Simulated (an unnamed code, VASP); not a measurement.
## B3C in VASP and in the unnamed code

Contents of INCAR:

```
SYSTEM = B3C
ALGO = Normal
EDIFF = 1E-7
EDIFFG = -0.04
ENCUT = 910
GGA = PE
GGA_COMPAT = .False.
IBRION = 2
ISIF = 3
ISMEAR = 0
LASPH = .True.
LCHARG = .False.
LREAL = .False.
LWAVE = .False.
NELM = 120
NELMIN = 4
NSW = 90
PREC = Accurate
SIGMA = 0.1
```

KPOINTS

```
k-points
0
Gamma
  12 12 2
  0 0 0
```

Contents of POSCAR:

```
B3C
1.0
    2.4103921000      0.0000000000      0.0000000000
   -1.2051960500      2.0874607900      0.0000000000
    0.0000000000      0.0000000000      7.5087784500
B C
3 1
Direct
    0.0000000000      0.0000000000      0.0000000000
    0.6666666700      0.3333333300      0.7616215300
    0.6666666700      0.3333333300      0.2383784700
    0.0000000000      0.0000000000      0.5000000000
```

Input for the unnamed code:

```yaml
crystal:
  lattice:
    - [2.4103921, 0.0, 0.0]
    - [-1.20519605, 2.08746079, 0.0]
    - [0.0, 0.0, 7.50877845]
  atoms:
    - { symbol: B, position: [0.0, 0.0, 0.0] }
    - { symbol: B, position: [0.66666667, 0.33333333, 0.76162153] }
    - { symbol: B, position: [0.66666667, 0.33333333, 0.23837847] }
    - { symbol: C, position: [0.0, 0.0, 0.5] }
basis:
  ecutwfc: 420
kpoints:
  mp_grid: { grid: [12, 12, 2] }
hamiltonian:
  xc: pbe
scf:
  occupations: { method: gaussian, width: 0.1 }
  lower_state_search: "off"
output:
  forces: true
  stress: true
  eigenvalues: true
relax:
  adjacent_minimum: "off"
  f_tol: 0.04
  max_steps: 70
  cell: { stress_tol: 0.4 }
```

Change from the starting cell: species swapped into the Co3Ir type (P-6m2, No. 187).

Alike in both runs: task relaxation of cell and atoms; functional PBE; k mesh 12 × 12 × 2; occupations gaussian, width 0.1 eV; no spin polarisation.

```csv
,VASP,unnamed code
version,VASP 6.6.1,unnamed code
potentials or method,"VASP PAW PBE potentials, release 64 (B_h, C_h), cutoff 910 eV","scalar-relativistic, plane waves, PAW"
valence electrons in the cell,13,13
```

|  | VASP | unnamed code | unnamed code less VASP |
| --- | --- | --- | --- |
| gap on the k mesh at the Fermi level, each at its own relaxed structure (eV) | none | none | - |
| relaxed volume (Å³/atom) | 6.57 | 6.72 | +0.148 |
| relaxed cell length with the largest relative difference (Å) | 3.731 | 4.707 | +0.9761 |

A gap of «none» marks a metal or a gap that the smearing closes. One of these differences is far larger than is usual between the two programs; its cause wasn't traced.

The k mesh is coarse, so the values compare programs but aren't converged. Noted on VASP's run: the cutoff is short for stress, so the pressure is rough; the volume moved by over 15 %.

How long it took:

- unnamed code: 29 s of wall time on 1 thread of an Arm Neoverse V2, started by `dft run input.yaml --threads 1 --pin off --max-ram 2560MiB --backend cpu --events-out ev --progress --plain --runs-dir out`.

Each run was timed once on a shared host, so it is rough. The unnamed code's time covers its whole relaxation, of 18 steps. The unnamed code was a development build.
